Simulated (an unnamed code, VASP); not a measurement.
**Sn3Cl2 in VASP and in the unnamed code**

```
Sn Cl
1.0
     4.52569    0.00000    0.00000
    -2.26285    3.91937    0.00000
     0.00000    0.00000   10.65826
Sn Cl
3 2
Direct
  0.00000 0.00000 0.00000
  0.33333 0.66667 0.54727
  0.66667 0.33333 0.45273
  0.33333 0.66667 0.12541
  0.66667 0.33333 0.87459
```

Alike in both runs: functional PBE; k mesh 6 × 6 × 4; occupations gaussian, width 0.1 eV; no spin polarisation.

The unnamed code relaxed the structure, and its values are those at the end. VASP's run is a single point on that final structure, the one shown.

```csv
,VASP,unnamed code
version,VASP 6.6.1,unnamed code
potentials or method,"VASP PAW PBE potentials, release 64 (Sn_d, Cl)","scalar-relativistic, plane waves, PAW"
plane-wave cutoff (eV),520,420
valence electrons in the cell,56,56
```

```tsv
	VASP	unnamed code	unnamed code less VASP
gap on the k mesh at the Fermi level (eV)	none	none	-
pressure (GPa)	0.1	0.1	+0.05
rms of the force components (eV/Å)	0.004	0.005	+0.0012
```

A gap of «none» marks a metal or a gap that the smearing closes. The functional is the same, so the differences come from potentials, cutoffs and numerics.

Run times:

|  | VASP | unnamed code |
| --- | --- | --- |
| wall time | not given | 134 s |
| run on | 1 core | 1 thread |
| processor | Intel Xeon Platinum 8559C (Emerald Rapids) | Arm Neoverse V2 |
| launch command | `mpirun -np 1 vasp_std > vasp.out` | `dft run input.yaml --threads 1 --pin off --max-ram 2560MiB --backend cpu --events-out ev --progress --plain --runs-dir out` |

Each run was timed once on a host shared with other jobs, which can slow it. The unnamed code's time covers its whole relaxation, of 19 steps. The unnamed code was a development build.
